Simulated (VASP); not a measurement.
Re, 3 atoms in the cell. The structure is hexagonal, space group P6/mmm (No. 191). Conventional cell: a = 4.260 Å, b = 4.260 Å, c = 2.667 Å, α = 90.00°, β = 90.00°, γ = 120.00°. Within 3.5 Å of Re (site symmetry 6/mmm) lie 14 Re at 2.67 to 2.80 Å. Re (site symmetry -6m2) has 11 Re at 2.46 to 2.80 Å within 3.2 Å. This isn't the form of Re at room conditions, which is hcp.

* Program: VASP 6.6.1
* Task: single point
* Functional: LDA
* Potentials or basis: VASP PAW LDA potentials, release 64 (Re)
* Cutoff: 520 eV
* k mesh: 10 × 10 × 13
* Occupations: fermi-dirac, width 0.1 eV
* Spin: no spin polarisation
* Dipole correction: no
* Further INCAR settings: ALGO = Normal; EDIFF = 1e-07; NBANDS = 18

Potentials or basis: VASP PAW LDA potentials, release 64 (Re).

Command:

```sh
$ cat potpaw_LDA.64/Re/POTCAR > POTCAR
$ mpirun -np 1 vasp_std > vasp.out
```

Hardware: 1 thread of Intel(R) Xeon(R) Processor (Emerald Rapids), with other jobs on the host.

Question: Estimate the wall time of this run.

Answer: Wall time 55 s on 1 thread of Intel(R) Xeon(R) Processor (Emerald Rapids) (shared host), peak memory 0.18 GiB. Counts: scf iterations 13, k points 98.
